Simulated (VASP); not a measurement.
# Hf8O15 (a cell with a defect) in VASP: electric field gradients with PBE+U

Aim: the electric field gradients of Hf8O15 (a cell with a defect) with PBE+U.

Program: VASP 6.6.1. These are calculated values, not measurements. Logs are shortened: lines on timing, memory, paths and dates and some standing lists are left out, and cuts for length are marked.

## Step 1: The cell of the first run

The cell holds a defect, 23 atoms: a = 7.117 Å, b = 7.117 Å, c = 7.117 Å, α = 60.00°, β = 60.00°, γ = 60.00°.

## Step 2: Electric field gradients, PBE+U, collinear spin

Contents of INCAR:

```
SYSTEM = Hf8O15
ALGO = Normal ; EDIFF = 1E-8
ENCUT = 520 ; GGA = PE
ISIF = 2 ; ISMEAR = -5
ISPIN = 2 ; KPAR = 4
LASPH = .True. ; LCHARG = .False.
LDAU = .True. ; LDAUJ = 0 0
LDAUL = 2 -1 ; LDAUPRINT = 1
LDAUTYPE = 2 ; LDAUU = 5 0
LEFG = .True. ; LMAXMIX = 4
LORBIT = 11 ; LREAL = Auto
LWAVE = .False. ; MAGMOM = 0 0 0 0.5 0 0.5 0.5 0.5 0 0 0 0 0 0 0 0 0 0 0 0 0 0 0
NBANDS = 106 ; NELM = 150
PREC = Accurate ; SIGMA = 0.1
```

Contents of KPOINTS:

```
k-points
0
Gamma
  4 4 4
  0 0 0
```

Contents of POSCAR:

```
Hf8O15
1.0
    0.0000000000      5.0321592200      5.0321592200
    5.0321592200      0.0000000000      5.0321592200
    5.0321592200      5.0321592200      0.0000000000
Hf O
8 15
Direct
    0.0000000000      0.0000000000      0.0000000000
    0.0000000000      0.0000000000      0.5000000000
    0.0000000000      0.5000000000      0.0000000000
    0.0000000000      0.5000000000      0.5000000000
    0.5000000000      0.0000000000      0.0000000000
    0.5000000000      0.0000000000      0.5000000000
    0.5000000000      0.5000000000      0.0000000000
    0.5000000000      0.5000000000      0.5000000000
    0.3750000000      0.3750000000      0.8750000000
    0.3750000000      0.8750000000      0.3750000000
    0.3750000000      0.8750000000      0.8750000000
    0.8750000000      0.3750000000      0.3750000000
    0.8750000000      0.3750000000      0.8750000000
    0.8750000000      0.8750000000      0.3750000000
    0.8750000000      0.8750000000      0.8750000000
    0.1250000000      0.1250000000      0.1250000000
    0.1250000000      0.1250000000      0.6250000000
    0.1250000000      0.6250000000      0.1250000000
    0.1250000000      0.6250000000      0.6250000000
    0.6250000000      0.1250000000      0.1250000000
    0.6250000000      0.1250000000      0.6250000000
    0.6250000000      0.6250000000      0.1250000000
    0.6250000000      0.6250000000      0.6250000000
```

Potentials or basis: VASP PAW PBE potentials, release 64 (Hf_pv, O).

The run is started by

```bash
$ cat potpaw_PBE.64/Hf_pv/POTCAR potpaw_PBE.64/O/POTCAR > POTCAR
$ mpirun -np 4 vasp_std > vasp.out
```

OUTCAR:

```text
SYSTEM = Hf8O15
   EDIFF = 1E-8
   ENCUT = 520
   GGA = PE
   ISIF = 2
   ISMEAR = -5
   ISPIN = 2
   LASPH = .True.
   LORBIT = 11
   LREAL = Auto
   NELM = 150
   PREC = Accurate

 ion  position               nearest neighbor table
   1  0.000  0.000  0.000-  11 2.18  13 2.18  14 2.18  15 2.18  16 2.18  17 2.18  18 2.18  20 2.18
                             5 3.56   2 3.56   3 3.56   2 3.56   4 3.56   6 3.56   3 3.56   4 3.56
   2  0.000  0.000  0.500-  10 2.18  12 2.18  14 2.18  15 2.18  16 2.18  17 2.18  19 2.18  21 2.18
                             6 3.56   1 3.56   4 3.56   1 3.56   3 3.56   5 3.56   3 3.56   4 3.56
   3  0.000  0.500  0.000-   9 2.18  12 2.18  13 2.18  15 2.18  16 2.18  18 2.18  19 2.18  22 2.18
                             7 3.56   1 3.56   4 3.56   2 3.56   4 3.56   8 3.56   1 3.56   2 3.56
   4  0.000  0.500  0.500-  12 2.18  13 2.18  14 2.18  17 2.18  18 2.18  19 2.18  23 2.18   3 3.56
                             8 3.56   2 3.56   1 3.56   3 3.56   7 3.56   1 3.56   2 3.56   6 3.56
   5  0.500  0.000  0.000-   9 2.18  10 2.18  11 2.18  15 2.18  16 2.18  20 2.18  21 2.18  22 2.18
                             7 3.56   1 3.56   6 3.56   2 3.56   6 3.56   8 3.56   3 3.56   7 3.56
   6  0.500  0.000  0.500-  10 2.18  11 2.18  14 2.18  17 2.18  20 2.18  21 2.18  23 2.18   5 3.56
                             8 3.56   2 3.56   1 3.56   5 3.56   7 3.56   4 3.56   7 3.56   8 3.56
   7  0.500  0.500  0.000-   9 2.18  11 2.18  13 2.18  18 2.18  20 2.18  22 2.18  23 2.18   5 3.56
                             8 3.56   3 3.56   4 3.56   6 3.56   8 3.56   1 3.56   5 3.56   6 3.56
   8  0.500  0.500  0.500-   9 2.18  10 2.18  12 2.18  19 2.18  21 2.18  22 2.18  23 2.18   6 3.56
                             7 3.56   4 3.56   3 3.56   5 3.56   7 3.56   2 3.56   5 3.56   6 3.56
   9  0.375  0.375  0.875-   3 2.18   5 2.18   7 2.18   8 2.18
  10  0.375  0.875  0.375-   2 2.18   5 2.18   6 2.18   8 2.18
  11  0.375  0.875  0.875-   1 2.18   5 2.18   6 2.18   7 2.18
  12  0.875  0.375  0.375-   2 2.18   3 2.18   4 2.18   8 2.18
  13  0.875  0.375  0.875-   1 2.18   3 2.18   4 2.18   7 2.18
  14  0.875  0.875  0.375-   1 2.18   2 2.18   4 2.18   6 2.18
  15  0.875  0.875  0.875-   1 2.18   2 2.18   3 2.18   5 2.18
  16  0.125  0.125  0.125-   1 2.18   2 2.18   3 2.18   5 2.18
  17  0.125  0.125  0.625-   1 2.18   2 2.18   4 2.18   6 2.18
  18  0.125  0.625  0.125-   1 2.18   3 2.18   4 2.18   7 2.18
  19  0.125  0.625  0.625-   2 2.18   3 2.18   4 2.18   8 2.18
  20  0.625  0.125  0.125-   1 2.18   5 2.18   6 2.18   7 2.18
  21  0.625  0.125  0.625-   2 2.18   5 2.18   6 2.18   8 2.18
  22  0.625  0.625  0.125-   3 2.18   5 2.18   7 2.18   8 2.18
  23  0.625  0.625  0.625-   4 2.18   6 2.18   7 2.18   8 2.18

  LATTYP: Found a face centered cubic cell.
 ALAT       =    10.0643184400

  Lattice vectors:

 A1 = (   0.0000000000,   5.0321592200,   5.0321592200)
 A2 = (   5.0321592200,   0.0000000000,   5.0321592200)
 A3 = (   5.0321592200,   5.0321592200,   0.0000000000)

Analysis of symmetry for initial positions (statically):
=====================================================================
 Subroutine PRICEL returns:
 Original cell was already a primitive cell.

 Routine SETGRP: Setting up the symmetry group for a
 face centered cubic supercell.

 Subroutine GETGRP returns: Found 24 space group operations
 (whereof  6 operations were pure point group operations)
 out of a pool of 48 trial point group operations.

The static configuration has the point symmetry C_3v.
 The point group associated with its full space group is T_d .

Analysis of symmetry for dynamics (positions and initial velocities):
=====================================================================
 Subroutine PRICEL returns:
 Original cell was already a primitive cell.

 Routine SETGRP: Setting up the symmetry group for a
 face centered cubic supercell.

 Subroutine GETGRP returns: Found 24 space group operations
 (whereof  6 operations were pure point group operations)
 out of a pool of 48 trial point group operations.

The dynamic configuration has the point symmetry C_3v.
 The point group associated with its full space group is T_d .

Analysis of structural, dynamic, and magnetic symmetry:
=====================================================================
 Subroutine PRICEL returns:
 Original cell was already a primitive cell.

 Routine SETGRP: Setting up the symmetry group for a
 face centered cubic supercell.

 Subroutine GETGRP returns: Found 24 space group operations
 (whereof  6 operations were pure point group operations)
 out of a pool of 48 trial point group operations.

The overall configuration has the point symmetry C_3v.
 The point group associated with its full space group is T_d .

 Subroutine INISYM returns: Found 24 space group operations
 (whereof  6 operations are pure point group operations),
 and found     1 'primitive' translations
[... 430 lines left out ...]

 number of electron     169.9999952 magnetization       0.0000003

 Free energy of the ion-electron system (eV)
  ---------------------------------------------------
  ext. energy  EPLUGINS =         0.00000000
  ---------------------------------------------------
  free energy    TOTEN  =      -208.28740527 eV

  energy without entropy =     -208.28740527  energy(sigma->0) =     -208.28740527

 E-fermi :   7.2478     XC(G=0): -11.8314

 val. band max:        7.2251688289   @ k =   0.5000   0.0000   0.0000
 cond. band min:       8.9279364703   @ k =   0.0000   0.0000   0.0000
 fundamental gap:      1.7027676414
 Fermi energy:         7.2478070728

 spin component 1

 k-point     1 :       0.0000    0.0000    0.0000
  band No.  band energies     occupation
      1     -26.3223      1.00000
      2     -26.2757      1.00000
      3     -26.2757      1.00000
      4     -26.2505      1.00000
      5     -26.2505      1.00000
      6     -26.2505      1.00000
[... 789 lines left out ...]
     96      10.5683      0.00000
     97      10.7894      0.00000
 Fermi energy:         7.2478070728

 spin component 2

 k-point     1 :       0.0000    0.0000    0.0000
  band No.  band energies     occupation
      1     -26.3223      1.00000
      2     -26.2757      1.00000
      3     -26.2757      1.00000
      4     -26.2505      1.00000
      5     -26.2505      1.00000
      6     -26.2505      1.00000
[... 789 lines left out ...]
     96      10.5683      0.00000
     97      10.7894      0.00000
 [bands above 97 left out]

------------------------ aborting loop because EDIFF is reached ----------------------------------------

  FORCE on cell =-STRESS in cart. coord.  units (eV):
  Direction    XX          YY          ZZ          XY          YZ          ZX
  --------------------------------------------------------------------------------------
  -------------------------------------------------------------------------------------
  Total       30.5114815     30.5114815     30.5114815      0.0000000      0.0000000     -0.0000000
  in kB      191.8142028    191.8142028    191.8142028      0.0000000      0.0000000     -0.0000000
  external PRESSURE =     191.8142028 kB  Pullay stress =       0.0000000 kB

 VOLUME and BASIS-vectors are now :
 -----------------------------------------------------------------------------
  energy-cutoff  :      520.00
  volume of cell :      254.85
      direct lattice vectors                 reciprocal lattice vectors
     0.000000000  5.032159220  5.032159220    -0.099360926  0.099360926  0.099360926
     5.032159220  0.000000000  5.032159220     0.099360926 -0.099360926  0.099360926
     5.032159220  5.032159220  0.000000000     0.099360926  0.099360926 -0.099360926

 POSITION                                       TOTAL-FORCE (eV/Angst)
 -----------------------------------------------------------------------------------
      0.00000      0.00000      0.00000         0.157731      0.157731      0.157731
      2.51608      2.51608      0.00000        -0.157731     -0.157731      0.157731
      2.51608      0.00000      2.51608        -0.157731      0.157731     -0.157731
      5.03216      2.51608      2.51608        -0.395154      0.395154      0.395154
      0.00000      2.51608      2.51608         0.157731     -0.157731     -0.157731
      2.51608      5.03216      2.51608         0.395154     -0.395154      0.395154
[... 15 lines left out ...]
      3.77412      3.77412      6.29020        -0.000000     -0.000000     -0.462294
      6.29020      6.29020      6.29020        -0.000000     -0.000000     -0.000000
 -----------------------------------------------------------------------------------
    total drift:                               -0.000000     -0.000000     -0.000000

  FREE ENERGIE OF THE ION-ELECTRON SYSTEM (eV)
  ---------------------------------------------------
  free  energy   TOTEN  =      -208.2874052739 eV

  energy  without entropy=     -208.2874052739  energy(sigma->0) =     -208.28740527

 Electric field gradients (V/A^2)
---------------------------------------------------------------------
 ion       V_xx      V_yy      V_zz      V_xy      V_xz      V_yz
---------------------------------------------------------------------
   1       0.000     0.000    -0.000     0.437     0.437     0.437
   2      -0.000    -0.000     0.000     0.437    -0.438    -0.438
   3      -0.000     0.000    -0.000    -0.438     0.437    -0.438
   4      -0.000     0.000     0.000   -41.382   -41.382    41.381
   5       0.000    -0.000    -0.000    -0.438    -0.438     0.437
   6       0.000    -0.000     0.000   -41.382    41.381   -41.382
[... 15 lines left out ...]
  22      -5.398    -5.398    10.795    -2.282     0.003     0.003
  23      -0.000     0.000    -0.000     0.003     0.003     0.003
---------------------------------------------------------------------

 Electric field gradients after diagonalization (V/A^2)
 (convention: |V_zz| > |V_xx| > |V_yy|)
----------------------------------------------------------------------
 ion       V_xx      V_yy      V_zz     asymmetry (V_yy - V_xx)/ V_zz
----------------------------------------------------------------------
   1      -0.437    -0.437     0.874       0.000
   2      -0.438    -0.437     0.875       0.001
   3      -0.438    -0.437     0.875       0.001
   4     -41.382   -41.381    82.763       0.000
   5      -0.438    -0.437     0.875       0.001
   6     -41.382   -41.381    82.763       0.000
[... 15 lines left out ...]
  22      -7.680    -3.116    10.795       0.423
  23      -0.003    -0.003     0.006       0.000
----------------------------------------------------------------------

           NMR quadrupolar parameters

 Cq : quadrupolar parameter    Cq=e*Q*V_zz/h
 eta: asymmetry parameters     (V_yy - V_xx)/ V_zz
 Q  : nuclear electric quadrupole moment in mb (millibarn)
----------------------------------------------------------------------
 ion       Cq(MHz)       eta       Q (mb)
----------------------------------------------------------------------
   1       0.002       0.000       1.000
   2       0.002       0.001       1.000
   3       0.002       0.001       1.000
   4       0.200       0.000       1.000
   5       0.002       0.001       1.000
   6       0.200       0.000       1.000
[... 15 lines left out ...]
  22       0.026       0.423       1.000
  23       0.000       0.000       1.000
----------------------------------------------------------------------

 total charge

# of ion       s       p       d       tot
------------------------------------------
    1        0.314   6.638   1.223   8.175
    2        0.314   6.638   1.223   8.175
    3        0.314   6.638   1.223   8.175
    4        0.313   6.608   1.214   8.135
    5        0.314   6.638   1.223   8.175
    6        0.313   6.608   1.214   8.135
[... 15 lines left out ...]
   22        1.564   3.594   0.000   5.158
   23        1.567   3.590   0.000   5.158
--------------------------------------------------
tot         25.964 106.973   9.749 142.686

 magnetization (x)

# of ion       s       p       d       tot
------------------------------------------
    1        0.000  -0.000  -0.000  -0.000
    2        0.000  -0.000  -0.000  -0.000
    3        0.000  -0.000  -0.000  -0.000
    4        0.000   0.000   0.000   0.000
    5        0.000  -0.000  -0.000  -0.000
    6        0.000   0.000   0.000   0.000
[... 15 lines left out ...]
   22        0.000  -0.000   0.000  -0.000
   23        0.000  -0.000   0.000  -0.000
--------------------------------------------------
tot          0.000  -0.000   0.000   0.000
```

Wall time 11 min (4 MPI ranks of Oxide Virtual Turin-like, shared host); peak memory 0.69 GiB.

Results:

| Item | Value |
| --- | --- |
| Free energy | -208.2874 eV |
| Pressure | 19.2 GPa |
| Largest force | 0.684 eV/Å |
| Band gap on the k mesh | 1.70 eV |
| Net moment | 0.00 μB per cell |
| Largest electric field gradient by atom | Hf +0.9, +82.8 (each value once); O +1.1, +0.0, +10.8 (each value once) V/Å² |
| Valence electrons inside the program's atomic spheres | Hf 8.18, 8.13 (each value once); O 5.17, 5.16 (each value once) |

Forces in eV/Å, atoms in the order of the input:
```
Hf   0.158  0.158  0.158
Hf  -0.158 -0.158  0.158
Hf  -0.158  0.158 -0.158
Hf  -0.395  0.395  0.395
Hf   0.158 -0.158 -0.158
Hf   0.395 -0.395  0.395
Hf   0.395  0.395 -0.395
Hf  -0.395 -0.395 -0.395
O    0.000  0.000 -0.046
O    0.000 -0.046  0.000
O    0.046  0.000  0.000
O   -0.046  0.000  0.000
O    0.000  0.046  0.000
O    0.000  0.000  0.046
O    0.000  0.000  0.000
O    0.000  0.000  0.000
O    0.000  0.000  0.462
O    0.000  0.462  0.000
O   -0.462  0.000  0.000
O    0.462  0.000  0.000
O    0.000 -0.462  0.000
O    0.000  0.000 -0.462
O    0.000  0.000  0.000
```

Electric field gradients, principal values (V/Å²):
```
atom    least   middle  greatest (by size)
1 Hf   -0.437   -0.437               0.874
2 Hf   -0.437   -0.438               0.875
3 Hf   -0.437   -0.438               0.875
4 Hf  -41.381  -41.382              82.763
5 Hf   -0.437   -0.438               0.875
6 Hf  -41.381  -41.382              82.763
7 Hf  -41.381  -41.382              82.763
8 Hf  -41.381  -41.381              82.762
 9 O   -0.251   -0.831               1.082
10 O   -0.251   -0.831               1.082
11 O   -0.252   -0.835               1.087
12 O   -0.251   -0.831               1.082
13 O   -0.252   -0.835               1.087
14 O   -0.252   -0.835               1.087
15 O   -0.003   -0.003               0.005
16 O   -0.003   -0.003               0.006
17 O   -3.110   -7.685              10.795
18 O   -3.110   -7.685              10.795
19 O   -3.116   -7.680              10.795
20 O   -3.110   -7.685              10.795
21 O   -3.116   -7.680              10.795
22 O   -3.116   -7.680              10.795
23 O   -0.003   -0.003               0.006
```

Eigenvalues of the final occupation matrices:
```csv
site,spin,trace,eigenvalues
site 1 d,1,0.63,0.05 0.05 0.17 0.17 0.17
site 1 d,2,0.63,0.05 0.05 0.17 0.17 0.17
site 2 d,1,0.63,0.05 0.05 0.17 0.17 0.17
site 2 d,2,0.63,0.05 0.05 0.17 0.17 0.17
site 3 d,1,0.63,0.05 0.05 0.17 0.17 0.17
site 3 d,2,0.63,0.05 0.05 0.17 0.17 0.17
site 4 d,1,0.62,0.05 0.05 0.17 0.17 0.18
site 4 d,2,0.62,0.05 0.05 0.17 0.17 0.18
site 5 d,1,0.63,0.05 0.05 0.17 0.17 0.17
site 5 d,2,0.63,0.05 0.05 0.17 0.17 0.17
site 6 d,1,0.62,0.05 0.05 0.17 0.17 0.18
site 6 d,2,0.62,0.05 0.05 0.17 0.17 0.18
```

Caveat: without QUAD_EFG the Cq values of the log hold for a quadrupole moment of 1 mb, not for the nuclei; spin-orbit coupling is left out, which moves the levels of the heavy elements.
